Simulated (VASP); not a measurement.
# Y (Fm-3m) in VASP: further runs, part 2 of 3

VASP 6.6.1.

### 3 Single point, PBEsol (equal strain along all axes, cell held: -2.0 %)

Contents of INCAR:

```
  PREC = Accurate
  ENCUT = 520
  EDIFF = 1E-6
  ISMEAR = 0
  SIGMA = 0.1
  LREAL = False
  LASPH = True
  NELM = 80
  ALGO = Fast
  ISIF = 2
  LWAVE = False
  LCHARG = True
  GGA = PS
  LELF = True
  LVHAR = True
  NBANDS = 18
```

Contents of KPOINTS:

```
Automatic mesh
0
Gamma
  14 14 10
```

Contents of POSCAR:

```
Y
1.0
    2.4387029086      2.4387029086      0.0000000000
   -2.4387029086      2.4387029086      0.0000000000
    0.0000000000      0.0000000000      4.8774058172
Y
2
Direct
    0.0000000000      0.0000000000      0.0000000000
    0.5000000000      0.5000000000      0.5000000000
```

Potentials or basis: VASP PAW PBE potentials, release 64 (Y_sv).

Started as:

```
$ cat potpaw_PBE.64/Y_sv/POTCAR > POTCAR
$ mpirun -np 1 vasp_std > vasp.out
```

OUTCAR:

```text
PREC = Accurate
   ENCUT = 520
   EDIFF = 1E-6
   ISMEAR = 0
   LREAL = False
   LASPH = True
   NELM = 80
   ISIF = 2
   GGA = PS

 ion  position               nearest neighbor table
   1  0.000  0.000  0.000-   2 3.45   2 3.45   2 3.45   2 3.45   2 3.45   2 3.45   2 3.45   2 3.45

   2  0.500  0.500  0.500-   1 3.45   1 3.45   1 3.45   1 3.45   1 3.45   1 3.45   1 3.45   1 3.45

  LATTYP: Found a simple tetragonal cell.
 ALAT       =     3.4488467279
 C/A-ratio  =     1.4142135624

  Lattice vectors:

 A1 = (   2.4387029086,   2.4387029086,   0.0000000000)
 A2 = (  -2.4387029086,   2.4387029086,   0.0000000000)
 A3 = (   0.0000000000,   0.0000000000,   4.8774058172)

Analysis of symmetry for initial positions (statically):
=====================================================================
 Subroutine PRICEL returns following result:

  LATTYP: Found a face centered cubic cell.
 ALAT       =     4.8774058172

  Lattice vectors:

 A1 = (   0.0000000000,  -2.4387029086,  -2.4387029086)
 A2 = (   2.4387029086,   0.0000000000,  -2.4387029086)
 A3 = (   2.4387029086,  -2.4387029086,   0.0000000000)

   2 primitive cells build up your supercell.

 Routine SETGRP: Setting up the symmetry group for a
 simple tetragonal supercell.

 Subroutine GETGRP returns: Found 16 space group operations
 (whereof 16 operations were pure point group operations)
 out of a pool of 16 trial point group operations.

The static configuration has the point symmetry D_4h.

Analysis of symmetry for dynamics (positions and initial velocities):
=====================================================================
 Subroutine PRICEL returns following result:

  LATTYP: Found a face centered cubic cell.
 ALAT       =     4.8774058172

  Lattice vectors:

 A1 = (   0.0000000000,  -2.4387029086,  -2.4387029086)
 A2 = (   2.4387029086,   0.0000000000,  -2.4387029086)
 A3 = (   2.4387029086,  -2.4387029086,   0.0000000000)

   2 primitive cells build up your supercell.

 Routine SETGRP: Setting up the symmetry group for a
 simple tetragonal supercell.

 Subroutine GETGRP returns: Found 16 space group operations
 (whereof 16 operations were pure point group operations)
 out of a pool of 16 trial point group operations.

The dynamic configuration has the point symmetry D_4h.

 Subroutine INISYM returns: Found 16 space group operations
 (whereof 16 operations are pure point group operations),
 and found     2 'primitive' translations

----------------------------------------------------------------------------------------

                                     Primitive cell

  volume of cell :      29.0073

  direct lattice vectors                    reciprocal lattice vectors
     0.000000000 -2.438702909 -2.438702909    -0.205027024 -0.205027024 -0.205027024
     2.438702909  0.000000000 -2.438702909     0.205027024  0.205027024 -0.205027024
     2.438702909 -2.438702909  0.000000000     0.205027024 -0.205027024  0.205027024

  length of vectors
     3.448846728  3.448846728  3.448846728     0.355117223  0.355117223  0.355117223

[... 23 lines left out ...]
     0.020710857  0.020710857  0.020502702

  Shift w.r.t. Gamma in fractional coordinates (k-lattice)
     0.000000000  0.000000000  0.000000000

 Subroutine IBZKPT returns following result:
 ===========================================

 Found    216 irreducible k-points:

 Following reciprocal coordinates:
            Coordinates               Weight
  0.000000  0.000000  0.000000      1.000000
  0.071429  0.000000  0.000000      4.000000
  0.142857  0.000000  0.000000      4.000000
  0.214286  0.000000  0.000000      4.000000
  0.285714  0.000000  0.000000      4.000000
  0.357143  0.000000  0.000000      4.000000
[... 16 lines left out ...]
  0.285714  0.214286  0.000000      8.000000
  0.357143  0.214286  0.000000      8.000000
 [... further k-points ...]
   k-points           NKPTS =    216   k-points in BZ     NKDIM =    216   number of bands    NBANDS=     18
   number of dos      NEDOS =    301   number of ions     NIONS =      2
   total plane-waves  NPLWV =  28224
   dimension x,y,z NGX =    28 NGY =   28 NGZ =   36
   dimension x,y,z NGXF=    56 NGYF=   56 NGZF=   72
   ions per type =               2
   NGX,Y,Z   is equivalent  to a cutoff of  13.50, 13.50, 12.27 a.u.
   NGXF,Y,Z  is equivalent  to a cutoff of  26.99, 26.99, 24.54 a.u.
 SYSTEM =  unknown system
   PREC   = accura    normal or accurate (medium, high low for compatibility)
   ISTART =      0    job   : 0-new  1-cont  2-samecut
   ICHARG =      2    charge: 1-file 2-atom 10-const
   ISPIN  =      1    spin polarized calculation?
   LNONCOLLINEAR =      F non collinear calculations
   LSORBIT =      F    spin-orbit coupling
   LASPH  =      T    aspherical Exc in radial PAW
   ENCUT  =  520.0 eV  38.22 Ry    6.18 a.u.   6.41  6.41  9.07*2*pi/ulx,y,z
   NELM   =     80;   NELMIN=  2; NELMDL= -5     # of ELM steps
   EDIFF  = 0.1E-05   stopping-criterion for ELM
   LREAL  =      F    real-space projection
   EDIFFG = 0.1E-04   stopping-criterion for IOM
   NSW    =      0    number of steps for IOM
   IBRION =     -1    ionic relax: 0-MD 1-quasi-New 2-CG
   NFREE  =      0    steps in history (QN), initial steepest desc. (CG)
   ISIF   =      2    stress and relaxation
   ISYM   =      2    0-nonsym 1-usesym 2-fastsym
   POTIM  = 0.5000    time-step for ionic-motion
   TEBEG  =    0.0;   TEEND  =   0.0 temperature during run
   PSTRESS=    0.0 pullay stress
   NELECT =      22.0000    total number of electrons
   NUPDOWN=      -1.0000    fix difference up-down
   EMIN   =  10.00;   EMAX   =-10.00  energy-range for DOS
   EFERMI =   0.00;   METHOD = LEGACY
   ISMEAR =     0;   SIGMA  =   0.10  broadening in eV -4-tet -1-fermi 0-gaus
   EFERMI_NEDOS =   21; number of points for ismear=-14 and -15
   IALGO  =     68    algorithm
   IMIX   =      4    mixing-type and parameters
     AMIX     =   0.40;   BMIX     =  1.00
     AMIX_MAG =   1.60;   BMIX_MAG =  1.00
  volume/ion in A,a.u.               =      29.01       195.75
  Fermi-wavevector in a.u.,A,eV,Ry     =   1.184959  2.239249 19.104334  1.404129
  Thomas-Fermi vector in A             =   2.321163
   LORBIT       =      0    0 simple, 1 ext, 2 COOP (PROOUT), +10 PAW based schemes
   GGA     = PS    functional components
   LHFCALC =     F    Hartree Fock is set to
   AEXX    =    0.0000 exact exchange contribution
   IVDW    =     0    specifies the selected vdW correction
   LEPSILON=     F    determine dielectric tensor
   LRPA    =     F    only Hartree local field effects (RPA)
 non-spin polarized calculation
 RMM-DIIS sequential band-by-band and
 Gauss-broadening in eV      SIGMA  =   0.10
  energy-cutoff  :      520.00
  volume of cell :       58.01
 maximum number of plane-waves:      1586
 NGX is ok and might be reduce to    28

 number of electron      21.9999998 magnetization

 Free energy of the ion-electron system (eV)
  ---------------------------------------------------
  ext. energy  EPLUGINS =         0.00000000
  ---------------------------------------------------
  free energy    TOTEN  =       -13.58478852 eV

  energy without entropy =      -13.57197140  energy(sigma->0) =      -13.57837996

 E-fermi :   3.5543     XC(G=0): -10.0291

 val. band max:        3.5486845035   @ k =   0.3571   0.2143   0.4000
 cond. band min:       3.5544944484   @ k =   0.5000   0.1429   0.0000
 fundamental gap:      0.0058099449
 Fermi energy:         3.5543369159

 k-point     1 :       0.0000    0.0000    0.0000
  band No.  band energies     occupation
      1     -38.7682      2.00000
      2     -38.6247      2.00000
      3     -19.1560      2.00000
      4     -18.6725      2.00000
      5     -18.6725      2.00000
      6     -18.3785      2.00000
[... 481 lines left out ...]
      5     -18.8482      2.00000
      6     -18.6508      2.00000
[... 10 lines left out ...]
     17       7.2441      0.00000
     18       8.9868      0.00000

 [... further k-points ...]

------------------------ aborting loop because EDIFF is reached ----------------------------------------

  FORCE on cell =-STRESS in cart. coord.  units (eV):
  Direction    XX          YY          ZZ          XY          YZ          ZX
  --------------------------------------------------------------------------------------
  -------------------------------------------------------------------------------------
  Total        0.9487554      0.9487554      0.9425028      0.0000000     -0.0000000     -0.0000000
  in kB       26.2016219     26.2016219     26.0289442      0.0000000     -0.0000000     -0.0000000
  external PRESSURE =      26.1440627 kB  Pullay stress =       0.0000000 kB

 VOLUME and BASIS-vectors are now :
 -----------------------------------------------------------------------------
  energy-cutoff  :      520.00
  volume of cell :       58.01
      direct lattice vectors                 reciprocal lattice vectors
     2.438702909  2.438702909  0.000000000     0.205027024  0.205027024  0.000000000
    -2.438702909  2.438702909  0.000000000    -0.205027024  0.205027024  0.000000000
     0.000000000  0.000000000  4.877405817     0.000000000  0.000000000  0.205027024

 POSITION                                       TOTAL-FORCE (eV/Angst)
 -----------------------------------------------------------------------------------
      0.00000      0.00000      0.00000         0.000000      0.000000      0.000000
      0.00000      2.43870      2.43870        -0.000000     -0.000000     -0.000000
 -----------------------------------------------------------------------------------
    total drift:                               -0.000000      0.000000      0.000000

  FREE ENERGIE OF THE ION-ELECTRON SYSTEM (eV)
  ---------------------------------------------------
  free  energy   TOTEN  =       -13.5847885245 eV

  energy  without entropy=      -13.5719713999  energy(sigma->0) =      -13.57837996
```

stdout:

```text
POSCAR found type information on POSCAR Y
 POSCAR found :  1 types and       2 ions
 scaLAPACK will be used
 -----------------------------------------------------------------------------
|                                                                             |
|                                                                             |
|     You enforced a specific xc type in the INCAR file but a different       |
|     I HOPE YOU KNOW WHAT YOU ARE DOING!                                     |
|                                                                             |
 -----------------------------------------------------------------------------

 LDA part: xc-table for (Slater+PW92), standard interpolation
 POSCAR, INCAR and KPOINTS ok, starting setup
 FFT: planning ... GRIDC
 FFT: planning ... GRID_SOFT
 FFT: planning ... GRID
 WAVECAR not read
 entering main loop
WARNING in EDDRMM: call to ZHEGV failed, returncode =   8  4     17
WARNING in EDDRMM: call to ZHEGV failed, returncode =   8  4      9
WARNING in EDDRMM: call to ZHEGV failed, returncode =   6  3      9
WARNING in EDDRMM: call to ZHEGV failed, returncode =   6  3     17
WARNING in EDDRMM: call to ZHEGV failed, returncode =   8  4      3
WARNING in EDDRMM: call to ZHEGV failed, returncode =   6  3      9
WARNING in EDDRMM: call to ZHEGV failed, returncode =   8  4     17
```

Run time: 1.9 min. Hardware: 1 thread of Intel Xeon 6975P-C (Granite Rapids), shared host; peak memory 0.34 GiB.

Results:

- Free energy: -13.5848 eV
- Pressure: 2.6 GPa
- Band gap on the k mesh: zero (bands 11 and 12 overlap by 2.12 eV)

Caveat: the cell differs from its parent crystal (equal strain along all axes, cell held: -2.0 %); the PAW data sets were made with another functional, which shifts forces and pressure a little.

### 4 Single point, PBEsol (equal strain along all axes, cell held: -1.0 %)

Contents of INCAR:

```
SYSTEM = Y
PREC = Accurate
ENCUT = 520
EDIFF = 1E-7
ISMEAR = 0
SIGMA = 0.1
LREAL = .FALSE.
LASPH = .TRUE.
NELM = 100
ALGO = Fast
ISIF = 2
LWAVE = .FALSE.
LCHARG = .FALSE.
GGA = PS
NBANDS = 18
```

Contents of KPOINTS:

```
Automatic mesh
0
G
  14 14 10
  0 0 0
```

Contents of POSCAR:

```
Y
1.0
    2.4635876322      2.4635876322      0.0000000000
   -2.4635876322      2.4635876322      0.0000000000
    0.0000000000      0.0000000000      4.9271752643
Y
2
Direct
    0.0000000000      0.0000000000      0.0000000000
    0.5000000000      0.5000000000      0.5000000000
```

Started as:

```
$ cat potpaw_PBE.64/Y_sv/POTCAR > POTCAR
$ mpirun -np 1 vasp_std > vasp.out
```

Wall time 2.6 min (1 thread of Intel Xeon 6975P-C (Granite Rapids), shared host); peak memory 0.35 GiB.

The run converged. Its results:

```yaml
Free_energy: -13.6059 eV
Pressure: 1.2 GPa
Band_gap_on_the_k_mesh: zero (bands 11 and 12 overlap by 1.94 eV)
```

Levels at points of the mesh, in eV from the Fermi level:
```
           k point  band 8  band 9  band 10  band 11  band 12  band 13  band 14  band 15
(0.00, 0.00, 0.00)  -22.03   -4.90    -1.96    -1.04     1.86     1.86     1.86     2.48
(0.50, 0.00, 0.00)  -22.13   -1.54    -1.54     0.34     0.34     0.60     0.60     2.74
(0.50, 0.50, 0.00)  -22.30   -1.96    -1.96    -1.04    -1.04     2.48     2.48     5.74
(0.00, 0.00, 0.50)  -22.17   -2.96    -2.96     0.09     0.09     1.85     1.85     3.17
(0.50, 0.00, 0.50)  -22.13   -2.10    -2.10     0.90     0.90     1.67     1.67     1.67
(0.50, 0.50, 0.50)  -22.31   -0.86    -0.86     0.30     0.30     0.30     0.30     2.81
```

Caveat: the cell differs from its parent crystal (equal strain along all axes, cell held: -1.0 %); the PAW data sets were made with another functional, which shifts forces and pressure a little.

### 5 Single point, PBEsol (equal strain along all axes, cell held: +1.0 %)

Contents of INCAR:

```
SYSTEM = Y
PREC = Accurate
ENCUT = 520
EDIFF = 1E-7
ISMEAR = 0
SIGMA = 0.1
LREAL = .False.
LASPH = .True.
NELM = 100
ALGO = Fast
ISIF = 2
LWAVE = .False.
LCHARG = .False.
GGA = PS
NBANDS = 18
```

Contents of KPOINTS:

```
Automatic mesh
0
Gamma
  14 14 10
  0 0 0
```

Contents of POSCAR:

```
Y
1.0
    2.5133570793      2.5133570793      0.0000000000
   -2.5133570793      2.5133570793      0.0000000000
    0.0000000000      0.0000000000      5.0267141586
Y
2
Direct
    0.0000000000      0.0000000000      0.0000000000
    0.5000000000      0.5000000000      0.5000000000
```

Started as:

```
$ cat potpaw_PBE.64/Y_sv/POTCAR > POTCAR
$ mpirun -np 1 vasp_std > vasp.out
```

Wall time 3.5 min (1 thread of Intel Xeon 6975P-C (Granite Rapids), shared host); peak memory 0.36 GiB.

It converged, with:

| Property | Result |
| --- | --- |
| Free energy | -13.6030 eV |
| Pressure | -1.3 GPa |
| Band gap on the k mesh | zero (bands 11 and 12 overlap by 1.62 eV) |

Levels at points of the mesh, in eV from the Fermi level:
```tsv
k point	band 8	band 9	band 10	band 11	band 12	band 13	band 14	band 15
(0.00, 0.00, 0.00)	-22.23	-4.81	-1.81	-0.93	1.80	1.80	1.80	2.19
(0.50, 0.00, 0.00)	-22.31	-1.60	-1.60	0.32	0.32	0.62	0.62	2.62
(0.50, 0.50, 0.00)	-22.45	-1.81	-1.81	-0.93	-0.93	2.19	2.19	5.39
(0.00, 0.00, 0.50)	-22.34	-2.97	-2.97	0.14	0.14	1.78	1.78	3.01
(0.50, 0.00, 0.50)	-22.31	-2.03	-2.03	0.70	0.70	1.62	1.62	1.62
(0.50, 0.50, 0.50)	-22.46	-0.78	-0.78	0.26	0.26	0.26	0.26	2.65
```

Caveat: the cell differs from its parent crystal (equal strain along all axes, cell held: +1.0 %); the PAW data sets were made with another functional, which shifts forces and pressure a little.

### 6 Single point, PBEsol (equal strain along all axes, cell held: +2.0 %)

Contents of INCAR:

```
SYSTEM = Y
  PREC = Accurate
  ENCUT = 520
  EDIFF = 1E-7
  ISMEAR = 0
  SIGMA = 0.1
  LREAL = .False.
  LASPH = .True.
  NELM = 100
  ALGO = Fast
  ISIF = 2
  LWAVE = .False.
  LCHARG = .False.
  GGA = PS
  NBANDS = 18
```

KPOINTS is that of step 5.

Contents of POSCAR:

```
Y
1.0
    2.5382418028      2.5382418028      0.0000000000
   -2.5382418028      2.5382418028      0.0000000000
    0.0000000000      0.0000000000      5.0764836057
Y
2
Direct
    0.0000000000      0.0000000000      0.0000000000
    0.5000000000      0.5000000000      0.5000000000
```

Potentials or basis: VASP PAW PBE potentials, release 64 (Y_sv).

Started as:

```
$ cat potpaw_PBE.64/Y_sv/POTCAR > POTCAR
$ mpirun -np 1 vasp_std > vasp.out
```

It took 3.9 min on 1 thread of Intel Xeon 6975P-C (Granite Rapids), shared host; peak memory 0.37 GiB.

Results (log left out):

```
Free energy            : -13.5809 eV
Pressure               : -2.4 GPa
Band gap on the k mesh : zero (bands 11 and 12 overlap by 1.48 eV)
```

Levels at points of the mesh, in eV from the Fermi level:
```
           k point  band 7  band 8  band 9  band 10  band 11  band 12  band 13  band 14  band 15  band 16
(0.00, 0.00, 0.00)  -22.33  -22.33   -4.77    -1.74    -0.87     1.77     1.77     1.77     2.06     3.77
(0.50, 0.00, 0.00)  -22.40  -22.40   -1.63    -1.63     0.32     0.32     0.62     0.62     2.56     2.56
(0.50, 0.50, 0.00)  -22.53  -22.53   -1.74    -1.74    -0.87    -0.87     2.06     2.06     5.23     5.23
(0.00, 0.00, 0.50)  -22.43  -22.43   -2.97    -2.97     0.17     0.17     1.75     1.75     2.93     2.93
(0.50, 0.00, 0.50)  -22.40  -22.40   -1.99    -1.99     0.61     0.61     1.60     1.60     1.60     1.60
(0.50, 0.50, 0.50)  -22.53  -22.53   -0.75    -0.75     0.25     0.25     0.25     0.25     2.58     2.58
```

Caveat: the cell differs from its parent crystal (equal strain along all axes, cell held: +2.0 %); the PAW data sets were made with another functional, which shifts forces and pressure a little.

[end of part 2 of 3]
